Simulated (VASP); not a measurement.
# Si (P-1) in VASP: a series of runs

Runs on Si. Level: PBE. Tasks: single point.

Everything below comes from runs of VASP 6.6.1. Logs are shortened: lines on timing, memory, paths and dates and some standing lists are left out, and cuts for length are marked.

### 1 The cell of the first run

The typed cell holds 6 atoms: a = 3.868 Å, b = 3.868 Å, c = 9.561 Å, α = 82.25°, β = 86.13°, γ = 60.00°.

### 2 Single point, PBE (the part above a cut slid along it)

The input, INCAR:

```
PREC     = Accurate       # precision mode
ENCUT    = 520            # plane-wave cutoff, eV
EDIFF    = 1E-6           # SCF threshold, eV
ISMEAR   = 0              # smearing method
SIGMA    = 0.05           # smearing width, eV
LREAL    = False          # projectors in reciprocal space
LASPH    = True           # aspherical terms in the spheres
NELM     = 60             # most SCF steps
ALGO     = Normal         # electronic algorithm
ISIF     = 2              # what is computed and relaxed
LWAVE    = False          # write WAVECAR
LCHARG   = False          # write CHGCAR
GGA      = PE             # functional
NBANDS   = 21             # bands
```

The input, KPOINTS:

```
Automatic mesh
0
Gamma
  8 8 3
```

The input, POSCAR:

```
Si
1.0
    2.7348811930     -2.7348811930      0.0000000000
    2.7348811930      0.0000000000     -2.7348811930
    6.3813894504      5.4697623861      4.5581353218
Si
6
Direct
    0.6666666667      0.4861222222      0.5416333333
    1.0000000000     -0.0694333333      0.2083000000
    0.3333333333      0.0416777778      0.8749666667
    0.6666666667      0.4027888889      0.7916333333
    1.0000000000      0.8472333333      0.4583000000
    0.3333333333      0.2916777778      0.1249666667
```

Potentials or basis: VASP PAW PBE potentials, release 64 (Si).

The run is started by

```sh
$ cat potpaw_PBE.64/Si/POTCAR > POTCAR
$ mpirun -np 1 vasp_std > vasp.out
```

OUTCAR:

```text
PREC = Accurate
   ENCUT = 520
   EDIFF = 1E-6
   ISMEAR = 0
   LREAL = False
   LASPH = True
   NELM = 60
   ISIF = 2
   GGA = PE

 ion  position               nearest neighbor table
   1  0.667  0.486  0.542-   5 2.37   5 2.37   5 2.37   4 2.37
   2  0.000  0.931  0.208-   6 2.37   6 2.37   6 2.37   5 2.37
   3  0.333  0.042  0.875-   4 2.37   4 2.37   4 2.37   6 2.70
   4  0.667  0.403  0.792-   3 2.37   1 2.37   3 2.37   3 2.37
   5  0.000  0.847  0.458-   1 2.37   1 2.37   1 2.37   2 2.37
   6  0.333  0.292  0.125-   2 2.37   2 2.37   2 2.37   3 2.70

  LATTYP: Found a base centered monoclinic cell.
 ALAT       =     3.8677060746
 B/A-ratio  =     1.7320508076
 C/A-ratio  =     2.4720661624
 COS(beta)  =    -0.1348399725

  Lattice vectors:

 A1 = (  -2.7348811930,   2.7348811930,  -0.0000000000)
 A2 = (   0.0000000000,  -2.7348811930,   2.7348811930)
 A3 = (   6.3813894504,   5.4697623861,   4.5581353218)

Analysis of symmetry for initial positions (statically):
=====================================================================
 Subroutine PRICEL returns:
 Original cell was already a primitive cell.

 Routine SETGRP: Setting up the symmetry group for a
 base centered monoclinic supercell.

 Subroutine GETGRP returns: Found  2 space group operations
 (whereof  1 operations were pure point group operations)
 out of a pool of  4 trial point group operations.

The static configuration has the point symmetry C_1 .
 The point group associated with its full space group is S_2 .

Analysis of symmetry for dynamics (positions and initial velocities):
=====================================================================
 Subroutine PRICEL returns:
 Original cell was already a primitive cell.

 Routine SETGRP: Setting up the symmetry group for a
 base centered monoclinic supercell.

 Subroutine GETGRP returns: Found  2 space group operations
 (whereof  1 operations were pure point group operations)
 out of a pool of  4 trial point group operations.

The dynamic configuration has the point symmetry C_1 .
 The point group associated with its full space group is S_2 .

 Subroutine INISYM returns: Found  2 space group operations
 (whereof  1 operations are pure point group operations),
 and found     1 'primitive' translations

----------------------------------------------------------------------------------------

                                     Primitive cell

  volume of cell :     122.7345

  direct lattice vectors                    reciprocal lattice vectors
     2.734881193 -2.734881193  0.000000000     0.121882199 -0.243764398  0.121882199
     2.734881193  0.000000000 -2.734881193     0.101568499  0.101568499 -0.264078097
     6.381389450  5.469762386  4.558135322     0.060941099  0.060941099  0.060941099

  length of vectors
     3.867706075  3.867706075  9.561225313     0.298549196  0.300615305  0.105553080

  position of ions in fractional coordinates (direct lattice)
     0.666666667  0.486122222  0.541633333
     0.000000000  0.930566667  0.208300000
     0.333333333  0.041677778  0.874966667
     0.666666667  0.402788889  0.791633333
     0.000000000  0.847233333  0.458300000
     0.333333333  0.291677778  0.124966667

  ion indices of the primitive-cell ions
   primitive index   ion index
                 1           1
                 2           2
                 3           3
                 4           4
                 5           5
                 6           6

----------------------------------------------------------------------------------------

 KPOINTS: Automatic mesh

Automatic generation of k-mesh.
 Grid dimensions read from file:
 generate k-points for:    8    8    3

 Generating k-lattice:

  Cartesian coordinates                     Fractional coordinates (reciprocal lattice)
     0.015235275 -0.030470550  0.015235275     0.125000000  0.000000000  0.000000000
     0.012696062  0.012696062 -0.033009762     0.000000000  0.125000000 -0.000000000
     0.020313700  0.020313700  0.020313700     0.000000000  0.000000000  0.333333333

  Length of vectors
     0.037318649  0.037576913  0.035184360

  Shift w.r.t. Gamma in fractional coordinates (k-lattice)
     0.000000000  0.000000000  0.000000000

 Subroutine IBZKPT returns following result:
 ===========================================

 Found     98 irreducible k-points:

 Following reciprocal coordinates:
            Coordinates               Weight
  0.000000  0.000000  0.000000      1.000000
  0.125000  0.000000  0.000000      2.000000
  0.250000  0.000000  0.000000      2.000000
  0.375000  0.000000  0.000000      2.000000
  0.500000  0.000000  0.000000      1.000000
  0.000000  0.125000 -0.000000      2.000000
[... 16 lines left out ...]
 -0.375000 -0.375000 -0.000000      2.000000
  0.125000  0.375000 -0.000000      2.000000
 [... further k-points ...]
   k-points           NKPTS =     98   k-points in BZ     NKDIM =     98   number of bands    NBANDS=     21
   number of dos      NEDOS =    301   number of ions     NIONS =      6
   total plane-waves  NPLWV =  64800
   dimension x,y,z NGX =    30 NGY =   30 NGZ =   72
   dimension x,y,z NGXF=    60 NGYF=   60 NGZF=  144
   ions per type =               6
   NGX,Y,Z   is equivalent  to a cutoff of  12.89, 12.89, 12.52 a.u.
   NGXF,Y,Z  is equivalent  to a cutoff of  25.79, 25.79, 25.04 a.u.
 SYSTEM =  unknown system
   PREC   = accura    normal or accurate (medium, high low for compatibility)
   ISTART =      0    job   : 0-new  1-cont  2-samecut
   ICHARG =      2    charge: 1-file 2-atom 10-const
   ISPIN  =      1    spin polarized calculation?
   LNONCOLLINEAR =      F non collinear calculations
   LSORBIT =      F    spin-orbit coupling
   LASPH  =      T    aspherical Exc in radial PAW
   ENCUT  =  520.0 eV  38.22 Ry    6.18 a.u.   7.19  7.19 17.78*2*pi/ulx,y,z
   NELM   =     60;   NELMIN=  2; NELMDL= -5     # of ELM steps
   EDIFF  = 0.1E-05   stopping-criterion for ELM
   LREAL  =      F    real-space projection
   EDIFFG = 0.1E-04   stopping-criterion for IOM
   NSW    =      0    number of steps for IOM
   IBRION =     -1    ionic relax: 0-MD 1-quasi-New 2-CG
   NFREE  =      0    steps in history (QN), initial steepest desc. (CG)
   ISIF   =      2    stress and relaxation
   ISYM   =      2    0-nonsym 1-usesym 2-fastsym
   POTIM  = 0.5000    time-step for ionic-motion
   TEBEG  =    0.0;   TEEND  =   0.0 temperature during run
   PSTRESS=    0.0 pullay stress
   NELECT =      24.0000    total number of electrons
   NUPDOWN=      -1.0000    fix difference up-down
   EMIN   =  10.00;   EMAX   =-10.00  energy-range for DOS
   EFERMI =   0.00;   METHOD = LEGACY
   ISMEAR =     0;   SIGMA  =   0.05  broadening in eV -4-tet -1-fermi 0-gaus
   EFERMI_NEDOS =   21; number of points for ismear=-14 and -15
   IALGO  =     38    algorithm
   IMIX   =      4    mixing-type and parameters
     AMIX     =   0.40;   BMIX     =  1.00
     AMIX_MAG =   1.60;   BMIX_MAG =  1.00
  volume/ion in A,a.u.               =      20.46       138.04
  Fermi-wavevector in a.u.,A,eV,Ry     =   0.950218  1.795651 12.284882  0.902913
  Thomas-Fermi vector in A             =   2.078574
   LORBIT       =      0    0 simple, 1 ext, 2 COOP (PROOUT), +10 PAW based schemes
   GGA     = PE    functional components
   LHFCALC =     F    Hartree Fock is set to
   AEXX    =    0.0000 exact exchange contribution
   IVDW    =     0    specifies the selected vdW correction
   LEPSILON=     F    determine dielectric tensor
   LRPA    =     F    only Hartree local field effects (RPA)
 non-spin polarized calculation
 Gauss-broadening in eV      SIGMA  =   0.05
  energy-cutoff  :      520.00
  volume of cell :      122.73
 maximum number of plane-waves:      3330
 NGX is ok and might be reduce to    30

 number of electron      24.0000000 magnetization

 Free energy of the ion-electron system (eV)
  ---------------------------------------------------
  ext. energy  EPLUGINS =         0.00000000
  ---------------------------------------------------
  free energy    TOTEN  =       -31.69213050 eV

  energy without entropy =      -31.69158946  energy(sigma->0) =      -31.69185998

 E-fermi :   5.6857     XC(G=0):  -9.3807

 val. band max:        5.6491899586   @ k =   0.1250   0.2500   0.0000
 cond. band min:       5.7100197285   @ k =   0.0000   0.3750   0.0000
 fundamental gap:      0.0608297699
 Fermi energy:         5.6856652580

 k-point     1 :       0.0000    0.0000    0.0000
  band No.  band energies     occupation
      1      -6.1783      2.00000
      2      -4.9006      2.00000
      3      -4.7860      2.00000
      4       0.3152      2.00000
      5       0.6615      2.00000
      6       4.4421      2.00000
[... 13 lines left out ...]
     20       9.0598      0.00000
     21       9.1305      0.00000

 k-point     2 :       0.1250    0.0000    0.0000
  band No.  band energies     occupation
      1      -5.9989      2.00000
      2      -4.7270      2.00000
      3      -4.6085      2.00000
      4       0.3580      2.00000
      5       0.7295      2.00000
      6       3.2275      2.00000
[... 13 lines left out ...]
     20       9.4261      0.00000
     21       9.8084      0.00000

 k-point     3 :       0.2500    0.0000    0.0000
  band No.  band energies     occupation
      1      -5.4710      2.00000
      2      -4.2312      2.00000
      3      -4.0845      2.00000
      4       0.1410      2.00000
      5       0.4978      2.00000
      6       1.9701      2.00000
[... 13 lines left out ...]
     20      10.8057      0.00000
     21      11.1293      0.00000

 k-point     4 :       0.3750    0.0000    0.0000
  band No.  band energies     occupation
      1      -4.6420      2.00000
      2      -3.6042      2.00000
      3      -3.2294      2.00000
      4      -0.8915      2.00000
      5      -0.6724      2.00000
      6       0.3202      2.00000
[... 13 lines left out ...]
     20      10.9069      0.00000
     21      12.1043      0.00000

 k-point     5 :       0.5000    0.0000    0.0000
  band No.  band energies     occupation
      1      -3.7566      2.00000
      2      -3.6936      2.00000
      3      -2.1638      2.00000
      4      -1.9601      2.00000
      5      -1.0271      2.00000
      6      -0.8940      2.00000
[... 13 lines left out ...]
     20      11.3679      0.00000
     21      12.0792      0.00000
[... 382 lines left out ...]
     20      11.5694      0.00000
     21      11.6548      0.00000

 k-point    22 :       0.0000    0.3750    0.0000
  band No.  band energies     occupation
      1      -4.6191      2.00000
      2      -3.7456      2.00000
      3      -2.9998      2.00000
      4      -1.1426      2.00000
      5      -0.2746      2.00000
      6      -0.0269      2.00000
[... 13 lines left out ...]
     20      11.0860      0.00000
     21      11.6363      0.00000

 k-point    23 :      -0.3750   -0.3750   -0.0000
  band No.  band energies     occupation
      1      -4.6113      2.00000
      2      -3.5947      2.00000
      3      -3.2169      2.00000
      4      -1.0331      2.00000
      5      -0.7482      2.00000
      6       0.6775      2.00000
[... 13 lines left out ...]
     20      10.8562      0.00000
     21      11.7608      0.00000

 k-point    24 :       0.1250    0.3750   -0.0000
  band No.  band energies     occupation
      1      -4.9327      2.00000
      2      -3.9641      2.00000
      3      -3.3490      2.00000
      4      -0.5813      2.00000
      5       0.0997      2.00000
      6       0.8386      2.00000
[... 13 lines left out ...]
     20      10.6232      0.00000
     21      10.8555      0.00000

 [... further k-points ...]

------------------------ aborting loop because EDIFF is reached ----------------------------------------

  FORCE on cell =-STRESS in cart. coord.  units (eV):
  Direction    XX          YY          ZZ          XY          YZ          ZX
  --------------------------------------------------------------------------------------
  -------------------------------------------------------------------------------------
  Total       -4.5895886      0.3810290      1.0440059     -1.3688129      1.5813791      0.3463639
  in kB      -59.9125348      4.9739559     13.6284635    -17.8684972     20.6433386      4.5214380
  external PRESSURE =     -13.7700385 kB  Pullay stress =       0.0000000 kB

 VOLUME and BASIS-vectors are now :
 -----------------------------------------------------------------------------
  energy-cutoff  :      520.00
  volume of cell :      122.73
      direct lattice vectors                 reciprocal lattice vectors
     2.734881193 -2.734881193  0.000000000     0.121882199 -0.243764398  0.121882199
     2.734881193  0.000000000 -2.734881193     0.101568499  0.101568499 -0.264078097
     6.381389450  5.469762386  4.558135322     0.060941099  0.060941099  0.060941099

 POSITION                                       TOTAL-FORCE (eV/Angst)
 -----------------------------------------------------------------------------------
      6.60911      1.13935      1.13935         0.059770     -0.144391     -0.188153
      3.87423      1.13935     -1.59553         0.054580      0.047000     -0.166929
      6.60911      3.87423      3.87423         1.027920      0.403176     -0.403681
      7.97655      2.50679      2.50679        -0.054580     -0.047000      0.166929
      5.24167      2.50679     -0.22809        -0.059770      0.144391      0.188153
      2.50679     -0.22809     -0.22809        -1.027920     -0.403176      0.403681
 -----------------------------------------------------------------------------------
    total drift:                               -0.000000     -0.000000     -0.000000

  FREE ENERGIE OF THE ION-ELECTRON SYSTEM (eV)
  ---------------------------------------------------
  free  energy   TOTEN  =       -31.6921305048 eV

  energy  without entropy=      -31.6915894584  energy(sigma->0) =      -31.69185998
```

It took 2.3 min on 1 thread of Intel Xeon 6975P-C (Granite Rapids), shared host; peak memory 0.33 GiB.

Results:

- Free energy: -31.6921 eV
- Pressure: -1.4 GPa
- Largest force: 1.176 eV/Å
- Band gap on the k mesh: zero (bands 12 and 13 overlap by 0.97 eV)

Forces on the atoms (eV/Å):
```
Si   0.060 -0.144 -0.188
Si   0.055  0.047 -0.167
Si   1.028  0.403 -0.404
Si  -0.055 -0.047  0.167
Si  -0.060  0.144  0.188
Si  -1.028 -0.403  0.404
```

Levels at points of the mesh, in eV from the Fermi level:
```
           k point  band 10  band 11  band 12  band 13  band 14  band 15
(0.00, 0.00, 0.00)    -0.49    -0.21     0.38     1.49     1.98     2.02
(0.50, 0.00, 0.00)    -2.63    -1.87    -1.51     0.43     0.99     1.15
(0.00, 0.50, 0.00)    -2.28    -1.73    -1.42    -0.54     0.81     1.64
(0.50, 0.50, 0.00)    -2.15    -1.72    -1.43     0.72     1.25     1.67
```

Caveat: the cell differs from its parent crystal (the part above a cut slid along it); the stress differs along the axes, from -6 to 1 GPa; forces of over 1 eV/Å act on the atoms, so gaps and moduli don't describe the material at rest.

### 3 Single point, PBE (the part above a cut slid along it)

The input, INCAR:

```
PREC = Accurate
ENCUT = 520
EDIFF = 1E-7
ISMEAR = 0
SIGMA = 0.05
LREAL = False
LASPH = True
NELM = 60
ALGO = Normal
ISIF = 2
LWAVE = False
LCHARG = False
GGA = PE
NBANDS = 21
```

KPOINTS is that of step 2.

The input, POSCAR:

```
Si
1.0
    2.7348811930     -2.7348811930      0.0000000000
    2.7348811930      0.0000000000     -2.7348811930
    5.9255759183      5.4697623861      5.0139488539
Si
6
Direct
    0.6666666667      0.5763944444      0.5416333333
    1.0000000000     -0.0347166667      0.2083000000
    0.3333333333      0.1875055556      0.8749666667
    0.6666666667      0.5347277778      0.7916333333
    1.0000000000      0.9236166667      0.4583000000
    0.3333333333      0.3125055556      0.1249666667
```

Potentials or basis: VASP PAW PBE potentials, release 64 (Si).

The run is started by

```sh
$ cat potpaw_PBE.64/Si/POTCAR > POTCAR
$ mpirun -np 1 vasp_std > vasp.out
```

It took 2.4 min on 1 thread of Intel Xeon 6975P-C (Granite Rapids), shared host; peak memory 0.34 GiB.

The run converged. Its results:

| Quantity | Value |
| --- | --- |
| Free energy | -32.3138 eV |
| Pressure | -0.5 GPa |
| Largest force | 0.799 eV/Å |
| Band gap on the k mesh | zero (bands 12 and 13 overlap by 0.13 eV) |

Forces in eV/Å, atoms in the order of the input:
```
Si   0.104 -0.024 -0.124
Si   0.104  0.045 -0.109
Si   0.703  0.245 -0.292
Si  -0.104 -0.045  0.109
Si  -0.104  0.024  0.124
Si  -0.703 -0.245  0.292
```

Stress tensor (GPa, compression positive):
```
-3.49 -1.58  0.00
-1.58  0.03  1.20
 0.00  1.20  1.83
```

Levels at points of the mesh, in eV from the Fermi level:
```csv
k point,band 9,band 10,band 11,band 12,band 13,band 14,band 15,band 16
"(0.00, 0.00, 0.00)",-1.08,-0.56,-0.32,0.07,1.40,1.47,2.03,2.28
"(0.50, 0.00, 0.00)",-2.99,-2.97,-2.00,-1.94,0.46,0.57,1.47,1.79
"(0.00, 0.50, 0.00)",-2.76,-2.64,-1.99,-1.97,-0.07,0.53,1.67,1.87
"(0.50, 0.50, 0.00)",-3.04,-2.54,-2.04,-1.98,0.47,0.86,1.69,1.71
```

Caveat: the cell differs from its parent crystal (the part above a cut slid along it); the stress differs along the axes, from -3 to 2 GPa; semilocal functionals underestimate gaps, and a narrow one can read as zero.

The gap in the log of VASP goes by the Fermi energy; the results here count the filled bands.